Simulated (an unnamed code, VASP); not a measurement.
# Two plane-wave programs on Sr3Cl4

INCAR

```
PREC = Accurate
ENCUT = 600
EDIFF = 1E-6
ISMEAR = 0
SIGMA = 0.1
LREAL = F
LASPH = T
NELM = 60
ALGO = Normal
ISIF = 3
LWAVE = F
LCHARG = F
GGA = PE
IBRION = 2
NSW = 90
EDIFFG = -0.04
```

Contents of KPOINTS:

```
regular mesh
0
Gamma
  4 4 4
```

The input POSCAR:

```
Sr3Cl4
1.0
    5.3444407400      0.0000000000      0.0000000000
    0.0000000000      5.3444407400      0.0000000000
    0.0000000000      0.0000000000      5.3444407400
Sr Cl
3 4
Direct
    0.5000000000      0.0000000000      0.0000000000
    0.0000000000      0.5000000000      0.0000000000
    0.0000000000      0.0000000000      0.5000000000
    0.0000000000      0.5000000000      0.5000000000
    0.5000000000      0.0000000000      0.5000000000
    0.5000000000      0.5000000000      0.0000000000
    0.0000000000      0.0000000000      0.0000000000
```

Input for the unnamed code:

```yaml
crystal:
  lattice:
    - [5.34444074, 0.0, 0.0]
    - [0.0, 5.34444074, 0.0]
    - [0.0, 0.0, 5.34444074]
  atoms:
    - { symbol: Sr, position: [0.5, 0.0, 0.0] }
    - { symbol: Sr, position: [0.0, 0.5, 0.0] }
    - { symbol: Sr, position: [0.0, 0.0, 0.5] }
    - { symbol: Cl, position: [0.0, 0.5, 0.5] }
    - { symbol: Cl, position: [0.5, 0.0, 0.5] }
    - { symbol: Cl, position: [0.5, 0.5, 0.0] }
    - { symbol: Cl, position: [0.0, 0.0, 0.0] }
basis:
  ecutwfc: 420
kpoints:
  mp_grid: { grid: [4, 4, 4] }
hamiltonian:
  xc: pbe
scf:
  occupations: { method: gaussian, width: 0.1 }
  lower_state_search: "off"
output:
  forces: true
  stress: true
  eigenvalues: true
relax:
  adjacent_minimum: "off"
  f_tol: 0.04
  max_steps: 70
  cell: { stress_tol: 0.4 }
```

Alike in both runs: task relaxation of cell and atoms; functional PBE; k mesh 4 × 4 × 4; occupations gaussian, width 0.1 eV; no spin polarisation.

|  | VASP | unnamed code |
| --- | --- | --- |
| version | VASP 6.6.1 | unnamed code |
| potentials or method | VASP PAW PBE potentials, release 64 (Sr_sv, Cl), cutoff 600 eV | scalar-relativistic, plane waves, PAW |
| valence electrons in the cell | 58 | 58 |

|  | VASP | unnamed code | unnamed code less VASP |
| --- | --- | --- | --- |
| gap on the k mesh at the Fermi level, each at its own relaxed structure (eV) | none | none | - |
| relaxed volume (Å³/atom) | 30.26 | 29.96 | -0.298 |
| relaxed cell length with the largest relative difference (Å) | 5.961 | 5.941 | -0.0196 |

A gap of «none» marks a metal or a gap that the smearing closes.

Noted on VASP's run: the volume moved by over 15 %.

Time and hardware:

|  | unnamed code | VASP |
| --- | --- | --- |
| wall time | 23 s | not given |
| run on | 1 thread | 1 core |
| processor | Arm Neoverse V2 | Intel Xeon 6975P-C (Granite Rapids) |
| launch command | `dft run input.yaml --threads 1 --pin off --max-ram 2048MiB --backend cpu --events-out ev --progress --plain --runs-dir out` | `mpirun -np 1 vasp_std > vasp.out` |

Each run was timed once on a shared host, so it is rough. The unnamed code's time covers its whole relaxation, of 7 steps. The unnamed code was a development build.
